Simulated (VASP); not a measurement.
Here is a VASP 6.6.1 calculation.

Contents of INCAR:

```
ALGO = Normal
EDIFF = 1E-6
ENCUT = 600
GGA = PE
GGA_COMPAT = F
ISIF = 2
ISMEAR = 0
LASPH = T
LCHARG = T
LELF = T
LREAL = F
LVHAR = T
LWAVE = F
NBANDS = 29
NELM = 120
PREC = Accurate
SIGMA = 0.15
```

KPOINTS

```
k-points
0
Gamma
  4 4 2
```

POSCAR

```
Sb2Te2O3
1.0
    4.2209675373      0.0000000000      0.0000000000
   -2.1104837687      3.6554651159      0.0000000000
    0.0000000000      0.0000000000     10.0686682063
Sb Te O
2 2 3
Direct
    0.3333333333      0.6666666667      0.5821158066
    0.6666666667      0.3333333333      0.4178841934
    0.6666666667      0.3333333333      0.9179335785
    0.3333333333      0.6666666667      0.0820664215
    0.3333333333      0.6666666667      0.7778494144
    0.6666666667      0.3333333333      0.2221505856
    0.0000000000      0.0000000000      0.0000000000
```

Potentials or basis: VASP PAW PBE potentials, release 64 (Sb, Te, O).

Command:

```console
$ cat potpaw_PBE.64/Sb/POTCAR potpaw_PBE.64/Te/POTCAR potpaw_PBE.64/O/POTCAR > POTCAR
$ mpirun -np 1 vasp_std > vasp.out
```

(1) Estimate the largest force.

(2) Predict the band gap on the k mesh.

(3) What does it give for the pressure?

## Answers

(1) 0.113 eV/Å.

(2) zero (bands 20 and 21 overlap by 0.91 eV).

(3) 0.1 GPa.

Caveat: the k points lie up to 0.43 Å⁻¹ apart, too coarse for converged energies and pressures of a metal; spin-orbit coupling is left out, which moves the levels of the heavy elements.

Cost: the PBE single point behind this (7 atoms in its input) needed 85 s of wall time on one MPI rank of Intel Xeon 8481C. The host was shared with other jobs, which can slow a run.
